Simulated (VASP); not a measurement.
# SiO2 (P1) in VASP: notebook

The runs below take SiO2 through single point, with PBE.

All numbers are computed with VASP 6.6.1; they aren't measurements. Logs are shortened: lines on timing, memory, paths and dates and some standing lists are left out, and cuts for length are marked.

### 1 The cell of the first run

The typed cell holds 6 atoms: a = 5.123 Å, b = 5.123 Å, c = 5.123 Å, α = 121.24°, β = 121.24°, γ = 87.87°.

### 2 Single point, PBE

INCAR reads:

```
SYSTEM = SiO2
PREC     = Accurate       ! precision mode
ENCUT    = 600            ! plane-wave cutoff, eV
EDIFF    = 1E-6           ! SCF threshold, eV
ISMEAR   = -5             ! smearing method
SIGMA    = 0.05           ! smearing width, eV
LREAL    = .False.        ! projectors in reciprocal space
LASPH    = .True.         ! aspherical terms in the spheres
NELM     = 120            ! most SCF steps
ALGO     = Normal         ! electronic algorithm
ISIF     = 2              ! what is computed and relaxed
LWAVE    = .False.        ! write WAVECAR
LCHARG   = .True.         ! write CHGCAR
GGA      = PE             ! functional
LELF     = .True.         ! ELF
LVHAR    = .True.       
NBANDS   = 25             ! bands
GGA_COMPAT= .False.
```

KPOINTS reads:

```
regular mesh
0
Gamma
  6 6 6
  0 0 0
```

POSCAR reads:

```
SiO2
1.0
   -2.5133693064      2.5133693064      3.6893905427
    2.5133693064     -2.5133693064      3.6893905427
    2.5133693064      2.5133693064     -3.6893905427
Si O
2 4
Direct
    0.0000000000      0.0000000000      0.0000000000
    0.7500000000      0.2500000000      0.5000000000
    0.9761409490      0.7287817557      0.8857348676
    0.3750000000      0.2170112748      0.3420112748
    0.7829887252      0.1250000000      0.1579887252
    0.8750000000      0.0329887252      0.6579887252
```

Potentials or basis: VASP PAW PBE potentials, release 64 (Si, O).

On the command line:

```
$ cat potpaw_PBE.64/Si/POTCAR potpaw_PBE.64/O/POTCAR > POTCAR
$ mpirun -np 1 vasp_std > vasp.out
```

OUTCAR:

```text
SYSTEM = SiO2
   PREC = Accurate
   ENCUT = 600
   EDIFF = 1E-6
   ISMEAR = -5
   LREAL = .False.
   LASPH = .True.
   NELM = 120
   ISIF = 2
   GGA = PE

 ion  position               nearest neighbor table
   1  0.000  0.000  0.000-   3 1.18   5 1.63   6 1.63   4 1.63   2 3.12   2 3.12   2 3.12   2 3.12

   2  0.750  0.250  0.500-   4 1.63   5 1.63   6 1.63   3 2.02   1 3.12   1 3.12   1 3.12   1 3.12

   3  0.976  0.729  0.886-   1 1.18   2 2.02
   4  0.375  0.217  0.342-   2 1.63   1 1.63
   5  0.783  0.125  0.158-   1 1.63   2 1.63
   6  0.875  0.033  0.658-   1 1.63   2 1.63

 -----------------------------------------------------------------------------
|                                                                             |
|           W    W    AA    RRRRR   N    N  II  N    N   GGGG   !!!           |
|           W    W   A  A   R    R  NN   N  II  NN   N  G    G  !!!           |
|           W    W  A    A  R    R  N N  N  II  N N  N  G       !!!           |
|           W WW W  AAAAAA  RRRRR   N  N N  II  N  N N  G  GGG   !            |
|           WW  WW  A    A  R   R   N   NN  II  N   NN  G    G                |
|           W    W  A    A  R    R  N    N  II  N    N   GGGG   !!!           |
|                                                                             |
|     The distance between some ions is very small. Please check the          |
|     nearest-neighbor list in the OUTCAR file.                               |
|     I HOPE YOU KNOW WHAT YOU ARE DOING!                                     |
|                                                                             |
 -----------------------------------------------------------------------------

  LATTYP: Found a body centered tetragonal cell.
 ALAT       =     5.0267386128
 C/A-ratio  =     1.4679062616

  Lattice vectors:

 A1 = (  -2.5133693064,   2.5133693064,   3.6893905427)
 A2 = (   2.5133693064,  -2.5133693064,   3.6893905427)
 A3 = (   2.5133693064,   2.5133693064,  -3.6893905427)

Analysis of symmetry for initial positions (statically):
=====================================================================
 Subroutine PRICEL returns:
 Original cell was already a primitive cell.

 Routine SETGRP: Setting up the symmetry group for a
 body centered tetragonal supercell.

 Subroutine GETGRP returns: Found  1 space group operations
 (whereof  1 operations were pure point group operations)
 out of a pool of 16 trial point group operations.

The static configuration has the point symmetry C_1 .

Analysis of symmetry for dynamics (positions and initial velocities):
=====================================================================
 Subroutine PRICEL returns:
 Original cell was already a primitive cell.

 Routine SETGRP: Setting up the symmetry group for a
 body centered tetragonal supercell.

 Subroutine GETGRP returns: Found  1 space group operations
 (whereof  1 operations were pure point group operations)
 out of a pool of 16 trial point group operations.

The dynamic configuration has the point symmetry C_1 .

 Subroutine INISYM returns: Found  1 space group operations
 (whereof  1 operations are pure point group operations),
 and found     1 'primitive' translations

----------------------------------------------------------------------------------------

                                     Primitive cell

  volume of cell :      93.2239

  direct lattice vectors                    reciprocal lattice vectors
    -2.513369306  2.513369306  3.689390543     0.000000000  0.198936145  0.135523739
     2.513369306 -2.513369306  3.689390543     0.198936145  0.000000000  0.135523739
     2.513369306  2.513369306 -3.689390543     0.198936145  0.198936145  0.000000000

  length of vectors
     5.123051153  5.123051153  5.123051153     0.240712013  0.240712013  0.281338194

  position of ions in fractional coordinates (direct lattice)
     0.000000000  0.000000000  0.000000000
     0.750000000  0.250000000  0.500000000
     0.976140949  0.728781756  0.885734868
     0.375000000  0.217011275  0.342011275
     0.782988725  0.125000000  0.157988725
     0.875000000  0.032988725  0.657988725

  ion indices of the primitive-cell ions
   primitive index   ion index
                 1           1
                 2           2
                 3           3
                 4           4
                 5           5
                 6           6

----------------------------------------------------------------------------------------

 KPOINTS: regular mesh

Automatic generation of k-mesh.
 Grid dimensions read from file:
 generate k-points for:    6    6    6

 Generating k-lattice:

  Cartesian coordinates                     Fractional coordinates (reciprocal lattice)
     0.000000000  0.033156024  0.022587290     0.166666667 -0.000000000  0.000000000
     0.033156024  0.000000000  0.022587290    -0.000000000  0.166666667  0.000000000
     0.033156024  0.033156024  0.000000000     0.000000000  0.000000000  0.166666667

  Length of vectors
     0.040118669  0.040118669  0.046889699

  Shift w.r.t. Gamma in fractional coordinates (k-lattice)
     0.000000000  0.000000000  0.000000000

 TETIRR: Found    648 inequivalent tetrahedra from     1296

 Subroutine IBZKPT returns following result:
 ===========================================

 Found    112 irreducible k-points:

 Following reciprocal coordinates:
            Coordinates               Weight
  0.000000  0.000000  0.000000      1.000000
  0.166667 -0.000000  0.000000      2.000000
 -0.000000  0.166667  0.000000      2.000000
 -0.000000  0.166667 -0.166667      2.000000
  0.166667 -0.000000 -0.166667      2.000000
  0.333333 -0.000000  0.000000      2.000000
[... 16 lines left out ...]
  0.500000 -0.000000  0.166667      2.000000
 -0.333333 -0.166667  0.500000      2.000000
 [... further k-points ...]
   k-points           NKPTS =    112   k-points in BZ     NKDIM =    112   number of bands    NBANDS=     25
   number of dos      NEDOS =    301   number of ions     NIONS =      6
   total plane-waves  NPLWV =  74088
   dimension x,y,z NGX =    42 NGY =   42 NGZ =   42
   dimension x,y,z NGXF=    84 NGYF=   84 NGZF=   84
   ions per type =               2   4
   NGX,Y,Z   is equivalent  to a cutoff of  13.63, 13.63, 13.63 a.u.
   NGXF,Y,Z  is equivalent  to a cutoff of  27.26, 27.26, 27.26 a.u.
 SYSTEM =  SiO2
   PREC   = accura    normal or accurate (medium, high low for compatibility)
   ISTART =      0    job   : 0-new  1-cont  2-samecut
   ICHARG =      2    charge: 1-file 2-atom 10-const
   ISPIN  =      1    spin polarized calculation?
   LNONCOLLINEAR =      F non collinear calculations
   LSORBIT =      F    spin-orbit coupling
   LASPH  =      T    aspherical Exc in radial PAW
   ENCUT  =  600.0 eV  44.10 Ry    6.64 a.u.  10.23 10.23 10.23*2*pi/ulx,y,z
   NELM   =    120;   NELMIN=  2; NELMDL= -5     # of ELM steps
   EDIFF  = 0.1E-05   stopping-criterion for ELM
   LREAL  =      F    real-space projection
   EDIFFG = 0.1E-04   stopping-criterion for IOM
   NSW    =      0    number of steps for IOM
   IBRION =     -1    ionic relax: 0-MD 1-quasi-New 2-CG
   NFREE  =      0    steps in history (QN), initial steepest desc. (CG)
   ISIF   =      2    stress and relaxation
   ISYM   =      2    0-nonsym 1-usesym 2-fastsym
   POTIM  = 0.5000    time-step for ionic-motion
   TEBEG  =    0.0;   TEEND  =   0.0 temperature during run
   PSTRESS=    0.0 pullay stress
   NELECT =      32.0000    total number of electrons
   NUPDOWN=      -1.0000    fix difference up-down
   EMIN   =  10.00;   EMAX   =-10.00  energy-range for DOS
   EFERMI =   0.00;   METHOD = LEGACY
   ISMEAR =    -5;   SIGMA  =   0.05  broadening in eV -4-tet -1-fermi 0-gaus
   EFERMI_NEDOS =   21; number of points for ismear=-14 and -15
   IALGO  =     38    algorithm
   IMIX   =      4    mixing-type and parameters
     AMIX     =   0.40;   BMIX     =  1.00
     AMIX_MAG =   1.60;   BMIX_MAG =  1.00
  volume/ion in A,a.u.               =      15.54       104.85
  Fermi-wavevector in a.u.,A,eV,Ry     =   1.146258  2.166114 17.876798  1.313908
  Thomas-Fermi vector in A             =   2.282943
   LORBIT       =      0    0 simple, 1 ext, 2 COOP (PROOUT), +10 PAW based schemes
   GGA     = PE    functional components
   LHFCALC =     F    Hartree Fock is set to
   AEXX    =    0.0000 exact exchange contribution
   IVDW    =     0    specifies the selected vdW correction
   LEPSILON=     F    determine dielectric tensor
   LRPA    =     F    only Hartree local field effects (RPA)
 non-spin polarized calculation
 Fermi weights with tetrahedron method with Bloechl corrections
  energy-cutoff  :      600.00
  volume of cell :       93.22
 maximum number of plane-waves:      3126
 NGX is ok and might be reduce to    42
   NGX = 21   NGY = 21   NGZ = 21

 number of electron      32.0000003 magnetization

 Free energy of the ion-electron system (eV)
  ---------------------------------------------------
  ext. energy  EPLUGINS =         0.00000000
  ---------------------------------------------------
  free energy    TOTEN  =       -38.58792859 eV

  energy without entropy =      -38.58792859  energy(sigma->0) =      -38.58792859

 E-fermi :  -0.3838     XC(G=0):  -7.9203

 val. band max:       -0.4621977575   @ k =   0.0000   0.0000   0.0000
 cond. band min:       4.6205895609   @ k =   0.0000   0.0000   0.0000
 fundamental gap:      5.0827873184
 Fermi energy:        -0.3838436398

 k-point     1 :       0.0000    0.0000    0.0000
  band No.  band energies     occupation
      1     -20.1772      2.00000
      2     -18.1894      2.00000
      3     -17.7356      2.00000
      4     -17.5814      2.00000
      5      -9.3820      2.00000
      6      -6.4037      2.00000
[... 17 lines left out ...]
     24      12.0809      0.00000
     25      12.6285      0.00000

 k-point     2 :       0.1667   -0.0000    0.0000
  band No.  band energies     occupation
      1     -20.1202      2.00000
      2     -18.2380      2.00000
      3     -17.7483      2.00000
      4     -17.6338      2.00000
      5      -9.1680      2.00000
      6      -6.3820      2.00000
[... 17 lines left out ...]
     24      12.1739      0.00000
     25      12.6463      0.00000

 k-point     3 :      -0.0000    0.1667    0.0000
  band No.  band energies     occupation
      1     -20.1202      2.00000
      2     -18.2777      2.00000
      3     -17.7429      2.00000
      4     -17.5888      2.00000
      5      -9.2255      2.00000
      6      -6.3553      2.00000
[... 17 lines left out ...]
     24      11.9447      0.00000
     25      12.9292      0.00000

 k-point     4 :      -0.0000    0.1667   -0.1667
  band No.  band energies     occupation
      1     -20.1214      2.00000
      2     -18.2561      2.00000
      3     -17.7704      2.00000
      4     -17.5835      2.00000
      5      -9.2086      2.00000
      6      -6.4480      2.00000
[... 17 lines left out ...]
     24      12.2319      0.00000
     25      12.8875      0.00000
[... 477 lines left out ...]
 k-point    22 :      -0.1667   -0.3333   -0.0000
  band No.  band energies     occupation
      1     -19.9099      2.00000
      2     -18.5557      2.00000
      3     -17.7660      2.00000
      4     -17.6418      2.00000
      5      -8.5992      2.00000
      6      -6.3096      2.00000
[... 17 lines left out ...]
     24      12.1923      0.00000
     25      12.9995      0.00000

 k-point    23 :       0.5000   -0.0000    0.1667
  band No.  band energies     occupation
      1     -19.9135      2.00000
      2     -18.4595      2.00000
      3     -17.8232      2.00000
      4     -17.7042      2.00000
      5      -8.3384      2.00000
      6      -6.6824      2.00000
[... 17 lines left out ...]
     24      12.2546      0.00000
     25      12.8225      0.00000

 k-point    24 :      -0.3333   -0.1667    0.5000
  band No.  band energies     occupation
      1     -19.9172      2.00000
      2     -18.4765      2.00000
      3     -17.8552      2.00000
      4     -17.6375      2.00000
      5      -8.4474      2.00000
      6      -6.7279      2.00000
[... 17 lines left out ...]
     24      12.4375      0.00000
     25      12.9221      0.00000

 [... further k-points ...]
[... 5 lines left out ...]
  --------------------------------------------------------------------------------------
  -------------------------------------------------------------------------------------
  Total       32.7710521      5.8185082     18.3602705    -13.8468053    -10.4968028     23.3189413
  in kB      563.2143760     99.9988481    315.5458133   -237.9758742   -180.4016005    400.7672048
  external PRESSURE =     326.2530125 kB  Pullay stress =       0.0000000 kB

 VOLUME and BASIS-vectors are now :
 -----------------------------------------------------------------------------
  energy-cutoff  :      600.00
  volume of cell :       93.22
      direct lattice vectors                 reciprocal lattice vectors
    -2.513369306  2.513369306  3.689390543     0.000000000  0.198936145  0.135523739
     2.513369306 -2.513369306  3.689390543     0.198936145  0.000000000  0.135523739
     2.513369306  2.513369306 -3.689390543     0.198936145  0.198936145  0.000000000

 POSITION                                       TOTAL-FORCE (eV/Angst)
 -----------------------------------------------------------------------------------
      0.00000      0.00000      0.00000        37.139278    -12.900578     27.167456
     -0.00000      2.51337      1.84470         0.991840     -0.520868      0.742253
      1.60447      2.84788      3.02230       -43.101053     13.721626    -31.666625
      0.46252      1.25668      0.92235         1.297239      1.430679      1.943977
     -1.25668      2.05085      2.76704         2.570736     -0.185608     -0.220378
     -0.46252      3.77005      0.92235         1.101961     -1.545251      2.033317
 -----------------------------------------------------------------------------------
    total drift:                               -0.000251      0.000186     -0.000269

  FREE ENERGIE OF THE ION-ELECTRON SYSTEM (eV)
  ---------------------------------------------------
  free  energy   TOTEN  =       -38.5879285908 eV

  energy  without entropy=      -38.5879285908  energy(sigma->0) =      -38.58792859
```

Wall time 7.5 min (1 thread of Oxide Virtual Turin-like, shared host); peak memory 0.38 GiB.

Results:

* Free energy: -38.5879 eV
* Pressure: 32.6 GPa
* Largest force: 55.216 eV/Å
* Band gap on the k mesh: 5.08 eV

Forces on the atoms (eV/Å):
```
Si   37.139 -12.901  27.167
Si    0.992  -0.521   0.742
O   -43.101  13.722 -31.667
O     1.297   1.431   1.944
O     2.571  -0.186  -0.220
O     1.102  -1.545   2.033
```

Levels at points of the mesh, in eV from the valence-band top:
| k point | band 14 | band 15 | band 16 | band 17 | band 18 | band 19 |
| --- | --- | --- | --- | --- | --- | --- |
| (0.00, 0.00, 0.00) | -0.75 | -0.40 | 0.00 | 5.08 | 7.92 | 8.72 |
| (0.50, 0.00, 0.00) | -1.17 | -0.89 | -0.31 | 6.43 | 8.30 | 9.00 |
| (0.00, 0.50, 0.00) | -0.90 | -0.53 | -0.19 | 6.48 | 8.51 | 8.79 |
| (0.00, 0.50, 0.50) | -0.93 | -0.61 | -0.28 | 6.32 | 7.77 | 8.98 |
| (0.50, 0.00, 0.50) | -1.12 | -0.85 | -0.19 | 6.31 | 7.96 | 9.13 |
| (0.50, 0.50, 0.00) | -1.02 | -0.49 | -0.39 | 6.46 | 7.95 | 9.23 |
| (0.00, 0.00, 0.50) | -1.04 | -0.72 | -0.47 | 6.85 | 8.45 | 9.40 |
| (0.50, 0.50, 0.50) | -1.34 | -0.69 | -0.42 | 6.82 | 7.94 | 9.59 |

Caveat: atoms lie so close that the PAW spheres overlap strongly, which falsifies energies and pressures; the stress differs along the axes, from 10 to 56 GPa; forces of over 1 eV/Å act on the atoms, so gaps and moduli don't describe the material at rest.

[end of part 1 of 2]
